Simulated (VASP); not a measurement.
Runs of VASP 6.6.1 on Nb. The structure is that of space group Fm-3m (No. 225), or close to it. The cells are those of the table. 

```csv
cell,gap on the mesh (eV),pressure (GPa)
"a = 3.036, b = 3.036, c = 3.081 Å, angles 59.5, 59.5, 61.0°, 1 atom",none,-10.5
"a = 2.961, b = 2.961, c = 2.931 Å, angles 60.3, 60.3, 59.3°, 1 atom",none,4.8
"a = 3.021 Å, angles 58.7°, 1 atom",none,-2.0
"a = 3.006, b = 3.006, c = 3.021 Å, angles 59.8, 59.8, 60.3°, 1 atom",none,(a)
"a = 3.037 Å, angles 58.0°, 1 atom",none,-2.0
```

Alike in all rows: task electric field gradients; level PBE; potentials or basis VASP PAW PBE potentials, release 64 (Nb_sv); no spin polarisation; k mesh 13 × 13 × 13; cutoff (eV) 400; smearing fermi-dirac 0.08 eV.

Question: Estimate the missing entries.

Answer: (a) -5.0.

Caveats: the stress differs along the axes, from -15 to -8 GPa (at least some runs); the stress differs along the axes, from 3 to 9 GPa (at least some runs); the cell stands under tension (at least some runs).

A k mesh can miss the band edges, and the runs leave out spin-orbit coupling on Nb.

A gap of «none» marks levels without a gap at the run's occupations.

Time and hardware: 5 timed runs behind this took 27 to 34 s of wall time each (median 29 s), on one MPI rank of AMD EPYC 7R43 (Zen 3). Launch command: `mpirun -np 1 vasp_std > vasp.out`. The hosts were shared with other jobs.
